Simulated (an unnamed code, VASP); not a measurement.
# Li2MgGeS4 in VASP and in the unnamed code

The input INCAR:

```
SYSTEM = Li2MgGeS4
ALGO = Normal
EDIFF = 1E-6
ENCUT = 520
GGA = PE
ISIF = 2
ISMEAR = 0
LASPH = .True.
LCHARG = .False.
LREAL = .False.
LWAVE = .False.
NBANDS = 33
NELM = 100
PREC = Accurate
SIGMA = 0.01
```

The input KPOINTS:

```
k-points
0
Gamma
  6 6 6
  0 0 0
```

Contents of POSCAR:

```
Li2MgGeS4
1.0
   -2.6875293451      2.6875293451      5.4792617873
    2.6875293451     -2.6875293451      5.4792617873
    2.6875293451      2.6875293451     -5.4792617873
Li Mg Ge S
2 1 1 4
Direct
    0.7500000000      0.2500000000      0.5000000000
    0.2500000000      0.7500000000      0.5000000000
    0.0000000000      0.0000000000      0.0000000000
    0.5000000000      0.5000000000      0.0000000000
    0.8527298936      0.8527298936      0.4625984506
    0.1472701064      0.6098685570      0.0000000000
    0.6098685570      0.1472701064      0.0000000000
    0.3901314430      0.3901314430      0.5374015494
```

Input for the unnamed code:

```yaml
crystal:
  lattice:
    - [-2.6875293451, 2.6875293451, 5.4792617873]
    - [2.6875293451, -2.6875293451, 5.4792617873]
    - [2.6875293451, 2.6875293451, -5.4792617873]
  atoms:
    - { symbol: Li, position: [0.75, 0.25, 0.5] }
    - { symbol: Li, position: [0.25, 0.75, 0.5] }
    - { symbol: Mg, position: [0.0, 0.0, 0.0] }
    - { symbol: Ge, position: [0.5, 0.5, 0.0] }
    - { symbol: S, position: [0.8527298936, 0.8527298936, 0.4625984506] }
    - { symbol: S, position: [0.1472701064, 0.609868557, 0.0] }
    - { symbol: S, position: [0.609868557, 0.1472701064, 0.0] }
    - { symbol: S, position: [0.390131443, 0.390131443, 0.5374015494] }
kpoints:
  mp_grid: { grid: [6, 6, 6] }
hamiltonian:
  xc: pbe
scf:
  occupations: { method: fixed }
  n_extra_bands: 6
output:
  forces: true
  stress: true
  eigenvalues: true
```

Alike in both runs: task single point; functional PBE; k mesh 6 × 6 × 6; no spin polarisation.

|  | VASP | unnamed code |
| --- | --- | --- |
| version | VASP 6.6.1 | unnamed code |
| potentials or method | VASP PAW PBE potentials, release 64 (Li_sv, Mg, Ge_d, S) | plane waves, PAW |
| plane-wave cutoff (eV) | 520 | 420 |
| occupations | gaussian, width 0.01 eV | fixed |
| valence electrons in the cell | 46 | 54 |

|  | VASP | unnamed code | unnamed code less VASP |
| --- | --- | --- | --- |
| gap on the k mesh at the Fermi level (eV) | 2.81 | 2.79 | -0.019 |
| rms of the force components (eV/Å) | 0.160 | 0.174 | +0.0137 |

Atom by atom the forces differ by 0.014 eV/Å (rms over components). VASP's potentials hold 46 valence electrons a cell and the unnamed code's 54, so a difference there can come from the potentials and not from the codes.

Noted on VASP's run: the cutoff is under 1.25 times that of the potentials, so the pressure is a little rough.

Time and hardware:

- unnamed code: 7.7 s of wall time on 2 threads of an Arm Neoverse V1, started by `dft run input.yaml --threads 2 --pin off --max-ram 3686MiB --backend cpu --events-out ev --progress --plain --runs-dir out`.

Each run was timed once on a host shared with other jobs, which can slow it. A run may also have computed things that aren't shown. The unnamed code was a development build.
